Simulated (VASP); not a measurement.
Set up this calculation in VASP 6.6.1, as the native input.

| Property | Result |
| --- | --- |
| Task | single point |
| Functional | r2SCAN |
| Potentials or basis | VASP PAW PBE potentials, release 64 (F, Cl, Ag_sv_GW) |
| Cutoff | 770 eV |
| k mesh | 6 × 6 × 6 |
| Occupations | fermi-dirac, width 0.02 eV |
| Spin | no spin polarisation |
| Dipole correction | no |
| Further INCAR settings | ALGO = Normal; EDIFF = 1e-06; NBANDS = 34 |

Crystal: Ag2ClF.

```
F Cl Ag
1.0
     1.92369    1.11064    5.27449
    -1.92369    1.11064    5.27449
     0.00000   -2.22129    5.27449
F Cl Ag
1 1 2
Direct
  0.00000 0.00000 0.00000
  0.50000 0.50000 0.50000
  0.26564 0.26564 0.26564
  0.73436 0.73436 0.73436
```

One way to write it, as run:

POSCAR

```
Ag2ClF
1.0
    1.9236916800      1.1106439093      5.2744852967
   -1.9236916800      1.1106439093      5.2744852967
    0.0000000000     -2.2212878186      5.2744852967
F Cl Ag
1 1 2
Direct
    1.0000000000      0.0000000000      0.0000000000
    0.5000000000      0.5000000000      0.5000000000
    0.2656404912      0.2656404912      0.2656404912
    0.7343595088      0.7343595088      0.7343595088
```

INCAR.step1

```
ALGO = Normal
EDIFF = 1E-5
ENCUT = 770
GGA = PE
GGA_COMPAT = False
ISMEAR = -1
LASPH = True
LCHARG = False
LREAL = False
LWAVE = True
NBANDS = 34
NELM = 120
PREC = Accurate
SIGMA = 0.02
```

INCAR.step2

```
ALGO = Normal
EDIFF = 1E-6
ENCUT = 770
GGA_COMPAT = False
ISIF = 2
ISMEAR = -1
ISTART = 1
LASPH = True
LCHARG = False
LMIXTAU = True
LREAL = False
LWAVE = False
METAGGA = R2SCAN
NBANDS = 34
NELM = 120
PREC = Accurate
SIGMA = 0.02
```

KPOINTS

```
k-points
0
Gamma
  6 6 6
```

Potentials or basis: VASP PAW PBE potentials, release 64 (F, Cl, Ag_sv_GW).

Command:

```console
$ cat potpaw_PBE.64/F/POTCAR potpaw_PBE.64/Cl/POTCAR potpaw_PBE.64/Ag_sv_GW/POTCAR > POTCAR
$ cp INCAR.step1 INCAR
$ mpirun -np 1 vasp_std > vasp.out
$ cp INCAR.step2 INCAR
$ mpirun -np 1 vasp_std > vasp.out
```

Results of the run:

| Property | Result |
| --- | --- |
| Pressure | 2.0 GPa |
| Band gap on the k mesh | 0.33 eV |

Caveat: semilocal functionals underestimate gaps, and a narrow one can read as zero; the PAW data sets were made with another functional, which shifts forces and pressure a little.

Run time: 14 min on 1 thread of Intel(R) Xeon(R) Platinum 8559C (Emerald Rapids), with other jobs on the host, peak memory 0.53 GiB.
